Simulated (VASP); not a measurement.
Write the native input for VASP 6.6.1 that does the following.

* Task: single point
* Functional: PBE
* Potentials or basis: VASP PAW PBE potentials, release 64 (Pd, Cl)
* Cutoff: 520 eV
* k mesh: 3 × 3 × 2
* Occupations: gaussian, width 0.15 eV
* Spin: no spin polarisation
* Dipole correction: no
* Further INCAR settings: ALGO = Normal; EDIFF = 1e-06; NBANDS = 27

The structure of PdCl4 lies in POSCAR:

```
PdCl4
1.0
    5.5173132436     -3.3221913716      0.0903244065
    5.5173132436      3.3221913716      0.0903244065
   -2.7445716706      0.0000000000      4.9518502620
Pd Cl
1 4
Direct
   -0.0001600950      0.0001600950      0.0000000000
    0.8088633058      0.2901601210      0.7770887605
    0.7098398790      0.1911366942      0.2229112395
    0.2897388773      0.8082819370      0.3133065176
    0.1917180630      0.7102611227      0.6866934824
```

The cell was generated, and may not be a known phase.

These files were run (other wordings do the same):

INCAR

```
SYSTEM = PdCl4
PREC     = Accurate       ! precision mode
ENCUT    = 520            ! plane-wave cutoff, eV
EDIFF    = 1E-6           ! SCF threshold, eV
ISMEAR   = 0              ! smearing method
SIGMA    = 0.15           ! smearing width, eV
LREAL    = .FALSE.        ! projectors in reciprocal space
LASPH    = .TRUE.         ! aspherical terms in the spheres
NELM     = 100            ! most SCF steps
ALGO     = Normal         ! electronic algorithm
ISIF     = 2              ! what is computed and relaxed
LWAVE    = .FALSE.        ! write WAVECAR
LCHARG   = .FALSE.        ! write CHGCAR
GGA      = PE             ! functional
NBANDS   = 27             ! bands
```

KPOINTS

```
regular mesh
0
G
  3 3 2
  0 0 0
```

Potentials or basis: VASP PAW PBE potentials, release 64 (Pd, Cl).

Run with:

```sh
$ cat potpaw_PBE.64/Pd/POTCAR potpaw_PBE.64/Cl/POTCAR > POTCAR
$ mpirun -np 1 vasp_std > vasp.out
```

It gave:

```yaml
Pressure: -0.1 GPa
Largest_force: 0.024 eV/Å
Band_gap_on_the_k_mesh: 0.13 eV
```

Caveat: the k points lie up to 0.63 Å⁻¹ apart.

Wall time 94 s on 1 thread of Intel Xeon 8259CL, on a shared host, peak memory 0.3 GiB.
